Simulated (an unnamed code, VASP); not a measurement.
# Two plane-wave programs on HfB2

```
CELL_PARAMETERS angstrom
1.42234 0.82119 4.29583
-1.42234 0.82119 4.29583
0.00000 -1.64238 4.29583
ATOMIC_POSITIONS crystal
Hf 0.00000 0.00000 0.00000
B 0.75000 0.75000 0.75000
B 0.25000 0.25000 0.25000
```

Alike in both runs: task relaxation of cell and atoms; functional PBE; k mesh 9 × 9 × 9; occupations gaussian, width 0.1 eV; no spin polarisation.

```csv
,VASP,unnamed code
version,VASP 6.6.1,unnamed code
potentials or method,"VASP PAW PBE potentials, release 64 (Hf_pv, B), cutoff 500 eV","scalar-relativistic, plane waves, PAW"
valence electrons in the cell,16,32
```

```tsv
	VASP	unnamed code	unnamed code less VASP
gap on the k mesh at the Fermi level, each at its own relaxed structure (eV)	none	none	-
relaxed volume (Å³/atom)	11.73	11.74	+0.008
relaxed cell length with the largest relative difference (Å)	4.525	4.525	-0.0006
```

A gap of «none» marks a metal or a gap that the smearing closes. VASP's potentials hold 16 valence electrons a cell and the unnamed code's 32, so a difference there can come from the potentials and not from the codes.

Neither program's run includes spin-orbit coupling. Noted on VASP's run: the volume moved by over 15 %.

Time and hardware:

- unnamed code: 97 s of wall time on 1 thread (processor not recorded), started by `dft run input.yaml --threads 1 --pin off --max-ram 2560MiB --backend cpu --events-out ev --progress --plain --runs-dir out`.

Each time is that of a single run on a host shared with other jobs, which can slow it. The unnamed code's time covers its whole relaxation, of 11 steps. The unnamed code was a development build. These times show the scale of the cost.
